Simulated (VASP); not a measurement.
# Y7Se8 (a cell with a defect) in VASP: single point with PBEsol

Aim: the single point of Y7Se8 (a cell with a defect) with PBEsol.

Program: VASP 6.6.1. These are calculated values, not measurements. Logs are shortened: lines on timing, memory, paths and dates and some standing lists are left out, and cuts for length are marked.

## Step 1: The cell of the first run

The cell holds a defect, 15 atoms: a = 7.991 Å, b = 7.991 Å, c = 7.991 Å, α = 60.00°, β = 60.00°, γ = 60.00°.

## Step 2: Single point, PBEsol

Contents of INCAR:

```
SYSTEM = Y7Se8
PREC     = Accurate       ! precision mode
ENCUT    = 400            ! plane-wave cutoff, eV
EDIFF    = 1E-6           ! SCF threshold, eV
ISMEAR   = 1              ! smearing method
SIGMA    = 0.15           ! smearing width, eV
LREAL    = .False.        ! projectors in reciprocal space
LASPH    = .True.         ! aspherical terms in the spheres
NELM     = 120            ! most SCF steps
ALGO     = Normal         ! electronic algorithm
ISIF     = 2              ! what is computed and relaxed
LWAVE    = .False.        ! write WAVECAR
LCHARG   = .False.        ! write CHGCAR
GGA      = PS             ! functional
NBANDS   = 76             ! bands
GGA_COMPAT= .False.
```

Contents of KPOINTS:

```
Automatic mesh
0
Gamma
  2 2 2
  0 0 0
```

Contents of POSCAR:

```
Y7Se8
1.0
    0.0000000000      5.6506600000      5.6506600000
    5.6506600000      0.0000000000      5.6506600000
    5.6506600000      5.6506600000      0.0000000000
Se Y
8 7
Direct
   -0.0044026715     -0.0063339504      0.0052310704
    0.0008479540     -0.0011744646      0.4998908977
   -0.0044658500      0.5044260316      0.0053363678
   -0.0044807155      0.5044124049      0.4945227637
    0.5063633275     -0.0064303993      0.0054432580
    0.5063381092     -0.0064108440      0.4944695841
    0.5008955591      0.4988660617     -0.0001112259
    0.5062444033      0.5043446252      0.4945894816
    0.2426636888      0.2407895715      0.2582204557
    0.2508302570      0.2489984356      0.7499316009
    0.2427994252      0.7572356150      0.7417038010
    0.7589170999      0.2410034403      0.2579761479
    0.7591531786      0.2407369228      0.7417442387
    1.2430049764      0.7571201417      0.2577798877
    0.7587690641      0.7569866175      0.7420347358
```

Potentials or basis: VASP PAW PBE potentials, release 64 (Se, Y_sv).

Started as:

```bash
> cat potpaw_PBE.64/Se/POTCAR potpaw_PBE.64/Y_sv/POTCAR > POTCAR
> mpirun -np 1 vasp_std > vasp.out
```

OUTCAR:

```text
SYSTEM = Y7Se8
   PREC = Accurate
   ENCUT = 400
   EDIFF = 1E-6
   ISMEAR = 1
   LREAL = .False.
   LASPH = .True.
   NELM = 120
   ISIF = 2
   GGA = PS

 ion  position               nearest neighbor table
   1  0.996  0.994  0.005-  13 2.83  14 2.83  11 2.83  12 2.83  10 2.89
   2  0.001  0.999  0.500-  11 2.73  13 2.73   9 2.73  14 2.73  12 2.73  15 2.73
   3  0.996  0.504  0.005-   9 2.83  12 2.83  15 2.83  11 2.83  10 2.89
   4  0.996  0.504  0.495-   9 2.83  13 2.83  15 2.83  14 2.83  10 2.89
   5  0.506  0.994  0.005-  14 2.83  13 2.83  15 2.83   9 2.83  10 2.89
   6  0.506  0.994  0.494-  11 2.83   9 2.83  15 2.83  12 2.83  10 2.89
   7  0.501  0.499  1.000-  15 2.92  12 2.92  14 2.92  13 2.92  11 2.92   9 2.92
   8  0.506  0.504  0.495-  12 2.83  11 2.83  14 2.83  13 2.83  10 2.89
   9  0.243  0.241  0.258-   2 2.73   4 2.83   6 2.83   5 2.83   3 2.83   7 2.92  13 3.86  11 3.86
                            14 3.87  12 3.87  10 4.00  10 4.00  12 4.13  14 4.13  11 4.13  13 4.13
  10  0.251  0.249  0.750-   1 2.89   4 2.89   8 2.89   3 2.89   6 2.89   5 2.89  14 4.00  11 4.00
                             9 4.00  13 4.00  15 4.00  12 4.00  12 4.00  15 4.00  13 4.00   9 4.00
  11  0.243  0.757  0.742-   2 2.73   6 2.83   1 2.83   8 2.83   3 2.83   7 2.92   9 3.86  13 3.86
                            14 3.87  15 3.87  10 4.00  10 4.00  15 4.12  14 4.12  13 4.13   9 4.13
  12  0.759  0.241  0.258-   2 2.73   8 2.83   6 2.83   3 2.83   1 2.83   7 2.92  13 3.87   9 3.87
                            14 3.87  15 3.87  10 4.00  10 4.00  15 4.12  14 4.12   9 4.13  13 4.13
  13  0.759  0.241  0.742-   2 2.73   1 2.83   5 2.83   4 2.83   8 2.83   7 2.92   9 3.86  11 3.86
                            12 3.87  15 3.87  10 4.00  10 4.00  15 4.13  12 4.13  11 4.13   9 4.13
  14  0.243  0.757  0.258-   2 2.73   5 2.83   1 2.83   8 2.83   4 2.83   7 2.92   9 3.87  11 3.87
                            12 3.87  15 3.87  10 4.00  10 4.00  15 4.12  12 4.12  11 4.12   9 4.13
  15  0.759  0.757  0.742-   2 2.73   5 2.83   6 2.83   3 2.83   4 2.83   7 2.92  13 3.87  11 3.87
                            12 3.87  14 3.87  10 4.00  10 4.00  14 4.12  12 4.12  11 4.12  13 4.13

  LATTYP: Found a face centered cubic cell.
 ALAT       =    11.3013200000

  Lattice vectors:

 A1 = (   0.0000000000,   5.6506600000,   5.6506600000)
 A2 = (   5.6506600000,   0.0000000000,   5.6506600000)
 A3 = (   5.6506600000,   5.6506600000,   0.0000000000)

Analysis of symmetry for initial positions (statically):
=====================================================================
 Subroutine PRICEL returns:
 Original cell was already a primitive cell.

 Routine SETGRP: Setting up the symmetry group for a
 face centered cubic supercell.

 Subroutine GETGRP returns: Found  1 space group operations
 (whereof  1 operations were pure point group operations)
 out of a pool of 48 trial point group operations.

The static configuration has the point symmetry C_1 .

Analysis of symmetry for dynamics (positions and initial velocities):
=====================================================================
 Subroutine PRICEL returns:
 Original cell was already a primitive cell.

 Routine SETGRP: Setting up the symmetry group for a
 face centered cubic supercell.

 Subroutine GETGRP returns: Found  1 space group operations
 (whereof  1 operations were pure point group operations)
 out of a pool of 48 trial point group operations.

The dynamic configuration has the point symmetry C_1 .

 Subroutine INISYM returns: Found  1 space group operations
 (whereof  1 operations are pure point group operations),
 and found     1 'primitive' translations

----------------------------------------------------------------------------------------

                                     Primitive cell

  volume of cell :     360.8507

  direct lattice vectors                    reciprocal lattice vectors
     0.000000000  5.650660000  5.650660000    -0.088485239  0.088485239  0.088485239
     5.650660000  0.000000000  5.650660000     0.088485239 -0.088485239  0.088485239
     5.650660000  5.650660000  0.000000000     0.088485239  0.088485239 -0.088485239

  length of vectors
     7.991240008  7.991240008  7.991240008     0.153260929  0.153260929  0.153260929

  position of ions in fractional coordinates (direct lattice)
     0.995597328  0.993666050  0.005231070
     0.000847954  0.998825535  0.499890898
     0.995534150  0.504426032  0.005336368
     0.995519284  0.504412405  0.494522764
[... 49 lines left out ...]
     0.000000000  0.000000000  0.000000000

 Subroutine IBZKPT returns following result:
 ===========================================

 Found      8 irreducible k-points:

 Following reciprocal coordinates:
            Coordinates               Weight
  0.000000  0.000000  0.000000      1.000000
  0.500000  0.000000  0.000000      1.000000
  0.000000  0.500000  0.000000      1.000000
  0.000000  0.000000  0.500000      1.000000
  0.500000  0.500000  0.500000      1.000000
  0.500000  0.500000  0.000000      1.000000
  0.000000  0.500000  0.500000      1.000000
  0.500000  0.000000  0.500000      1.000000
   k-points           NKPTS =      8   k-points in BZ     NKDIM =      8   number of bands    NBANDS=     76
   number of dos      NEDOS =    301   number of ions     NIONS =     15
   total plane-waves  NPLWV = 157464
   dimension x,y,z NGX =    54 NGY =   54 NGZ =   54
   dimension x,y,z NGXF=   108 NGYF=  108 NGZF=  108
   ions per type =               8   7
   NGX,Y,Z   is equivalent  to a cutoff of  11.23, 11.23, 11.23 a.u.
   NGXF,Y,Z  is equivalent  to a cutoff of  22.47, 22.47, 22.47 a.u.
 SYSTEM =  Y7Se8
   PREC   = accura    normal or accurate (medium, high low for compatibility)
   ISTART =      0    job   : 0-new  1-cont  2-samecut
   ICHARG =      2    charge: 1-file 2-atom 10-const
   ISPIN  =      1    spin polarized calculation?
   LNONCOLLINEAR =      F non collinear calculations
   LSORBIT =      F    spin-orbit coupling
   LASPH  =      T    aspherical Exc in radial PAW
   ENCUT  =  400.0 eV  29.40 Ry    5.42 a.u.  13.03 13.03 13.03*2*pi/ulx,y,z
   NELM   =    120;   NELMIN=  2; NELMDL= -5     # of ELM steps
   EDIFF  = 0.1E-05   stopping-criterion for ELM
   LREAL  =      F    real-space projection
   EDIFFG = 0.1E-04   stopping-criterion for IOM
   NSW    =      0    number of steps for IOM
   IBRION =     -1    ionic relax: 0-MD 1-quasi-New 2-CG
   NFREE  =      0    steps in history (QN), initial steepest desc. (CG)
   ISIF   =      2    stress and relaxation
   ISYM   =      2    0-nonsym 1-usesym 2-fastsym
   POTIM  = 0.5000    time-step for ionic-motion
   TEBEG  =    0.0;   TEEND  =   0.0 temperature during run
   PSTRESS=    0.0 pullay stress
   NELECT =     125.0000    total number of electrons
   NUPDOWN=      -1.0000    fix difference up-down
   EMIN   =  10.00;   EMAX   =-10.00  energy-range for DOS
   EFERMI =   0.00;   METHOD = LEGACY
   ISMEAR =     1;   SIGMA  =   0.15  broadening in eV -4-tet -1-fermi 0-gaus
   EFERMI_NEDOS =   21; number of points for ismear=-14 and -15
   IALGO  =     38    algorithm
   IMIX   =      4    mixing-type and parameters
     AMIX     =   0.40;   BMIX     =  1.00
     AMIX_MAG =   1.60;   BMIX_MAG =  1.00
  volume/ion in A,a.u.               =      24.06       162.34
  Fermi-wavevector in a.u.,A,eV,Ry     =   1.149747  2.172707 17.985792  1.321918
  Thomas-Fermi vector in A             =   2.286415
   LORBIT       =      0    0 simple, 1 ext, 2 COOP (PROOUT), +10 PAW based schemes
   GGA     = PS    functional components
   LHFCALC =     F    Hartree Fock is set to
   AEXX    =    0.0000 exact exchange contribution
   IVDW    =     0    specifies the selected vdW correction
   LEPSILON=     F    determine dielectric tensor
   LRPA    =     F    only Hartree local field effects (RPA)
 non-spin polarized calculation
 Methfessel and Paxton  Order N= 1 SIGMA  =   0.15
  energy-cutoff  :      400.00
  volume of cell :      360.85
 maximum number of plane-waves:      6567
 NGX is ok and might be reduce to    54
   NGX = 27   NGY = 27   NGZ = 27

 number of electron     125.0000007 magnetization

 Free energy of the ion-electron system (eV)
  ---------------------------------------------------
  ext. energy  EPLUGINS =         0.00000000
  ---------------------------------------------------
  free energy    TOTEN  =      -107.05092525 eV

  energy without entropy =     -107.05150332  energy(sigma->0) =     -107.05111794

 E-fermi :   5.1644     XC(G=0): -10.1493

 val. band max:        5.1127712023   @ k =   0.5000   0.5000   0.5000
 cond. band min:       5.4154271120   @ k =   0.5000   0.5000   0.5000
 fundamental gap:      0.3026559097
 Fermi energy:         5.1644277623

 k-point     1 :       0.0000    0.0000    0.0000
  band No.  band energies     occupation
      1     -38.0383      2.00000
      2     -38.0230      2.00000
      3     -38.0228      2.00000
      4     -38.0226      2.00000
      5     -38.0153      2.00000
      6     -38.0152      2.00000
[... 605 lines left out ...]
     73       7.1516     -0.00000
     74       7.3579     -0.00000
 [bands above 74 left out]

------------------------ aborting loop because EDIFF is reached ----------------------------------------

  FORCE on cell =-STRESS in cart. coord.  units (eV):
  Direction    XX          YY          ZZ          XY          YZ          ZX
  --------------------------------------------------------------------------------------
  -------------------------------------------------------------------------------------
  Total        2.2043290      2.2004694      2.2164163     -0.0034299     -0.0027987      0.0019805
  in kB        9.7872228      9.7700862      9.8408903     -0.0152289     -0.0124260      0.0087934
  external PRESSURE =       9.7993997 kB  Pullay stress =       0.0000000 kB

 VOLUME and BASIS-vectors are now :
 -----------------------------------------------------------------------------
  energy-cutoff  :      400.00
  volume of cell :      360.85
      direct lattice vectors                 reciprocal lattice vectors
     0.000000000  5.650660000  5.650660000    -0.088485239  0.088485239  0.088485239
     5.650660000  0.000000000  5.650660000     0.088485239 -0.088485239  0.088485239
     5.650660000  5.650660000  0.000000000     0.088485239  0.088485239 -0.088485239

 POSITION                                       TOTAL-FORCE (eV/Angst)
 -----------------------------------------------------------------------------------
      5.64443      5.65534     11.24065         0.001340     -0.000062     -0.009893
      8.46874      2.82950      5.64881         0.000372     -0.002000     -0.002167
      2.88049      5.65558      8.47576         0.004101     -0.001613     -0.000917
      5.64464      8.41972      8.47560         0.001251     -0.006120      0.000387
      5.64508      2.89205      8.47561        -0.001809      0.000186      0.001408
      8.40851      5.65522      8.47558        -0.003651      0.000713      0.000274
      8.46895      8.48042      5.64931         0.000326     -0.001414     -0.001818
      5.64464      5.65537      5.71049        -0.000175      0.000303      0.006638
      2.81974      2.83033      2.73183        -0.002137     -0.001432     -0.007258
      5.64461      5.65496      2.82436        -0.000979      0.004911      0.003384
      8.47000      5.56309      5.65086        -0.000918     -0.008660     -0.003498
      2.81956      5.74612      5.65021        -0.002959      0.015916     -0.000538
      5.55167      8.48106      5.65004        -0.007849     -0.002257      0.000634
      5.73486      2.82977      5.65137         0.015373      0.000959     -0.007378
      8.47046      8.48053      8.56502        -0.002287      0.000572      0.020743
 -----------------------------------------------------------------------------------
    total drift:                                0.000171     -0.000089      0.000032

  FREE ENERGIE OF THE ION-ELECTRON SYSTEM (eV)
  ---------------------------------------------------
  free  energy   TOTEN  =      -107.0509252462 eV

  energy  without entropy=     -107.0515033152  energy(sigma->0) =     -107.05111794
```

It took 3.7 min on 1 thread of Intel Xeon 8481C, shared host; peak memory 0.43 GiB.

What came out:

```yaml
Free_energy: -107.0509 eV
Pressure: 1.0 GPa
Largest_force: 0.021 eV/Å
Band_gap_on_the_k_mesh: zero (an odd number of electrons rules out a gap without spin polarisation)
```

Forces in eV/Å, atoms in the order of the input:
```
Se   0.001  0.000 -0.010
Se   0.000 -0.002 -0.002
Se   0.004 -0.002 -0.001
Se   0.001 -0.006  0.000
Se  -0.002  0.000  0.001
Se  -0.004  0.001  0.000
Se   0.000 -0.001 -0.002
Se   0.000  0.000  0.007
Y   -0.002 -0.001 -0.007
Y   -0.001  0.005  0.003
Y   -0.001 -0.009 -0.003
Y   -0.003  0.016 -0.001
Y   -0.008 -0.002  0.001
Y    0.015  0.001 -0.007
Y   -0.002  0.001  0.021
```

Levels at points of the mesh, in eV from the Fermi level:
| k point | band 60 | band 61 | band 62 | band 63 | band 64 | band 65 | band 66 | band 67 |
| --- | --- | --- | --- | --- | --- | --- | --- | --- |
| (0.00, 0.00, 0.00) | -2.16 | -1.60 | -1.60 | -1.60 | 0.51 | 0.51 | 0.51 | 1.19 |
| (0.50, 0.00, 0.00) | -2.67 | -0.12 | -0.12 | -0.05 | 0.25 | 0.44 | 0.44 | 0.79 |
| (0.00, 0.50, 0.00) | -2.67 | -0.12 | -0.12 | -0.05 | 0.25 | 0.44 | 0.44 | 0.79 |
| (0.00, 0.00, 0.50) | -2.67 | -0.12 | -0.12 | -0.05 | 0.25 | 0.44 | 0.44 | 0.79 |
| (0.50, 0.50, 0.50) | -2.67 | -0.12 | -0.12 | -0.05 | 0.25 | 0.44 | 0.44 | 0.79 |
| (0.50, 0.50, 0.00) | -2.82 | -1.13 | -0.33 | 1.06 | 1.06 | 1.35 | 1.35 | 1.42 |
| (0.00, 0.50, 0.50) | -2.82 | -1.13 | -0.33 | 1.06 | 1.06 | 1.35 | 1.35 | 1.42 |
| (0.50, 0.00, 0.50) | -2.82 | -1.13 | -0.33 | 1.06 | 1.06 | 1.35 | 1.35 | 1.42 |

Caveat: the k points lie up to 0.48 Å⁻¹ apart, too coarse for converged energies and pressures of a metal; the PAW data sets were made with another functional, which shifts forces and pressure a little; an odd number of electrons without spin polarisation forces a metal; a magnetic or distorted state may lie lower.

The gap in the log of VASP goes by the Fermi energy; the results here count the filled bands.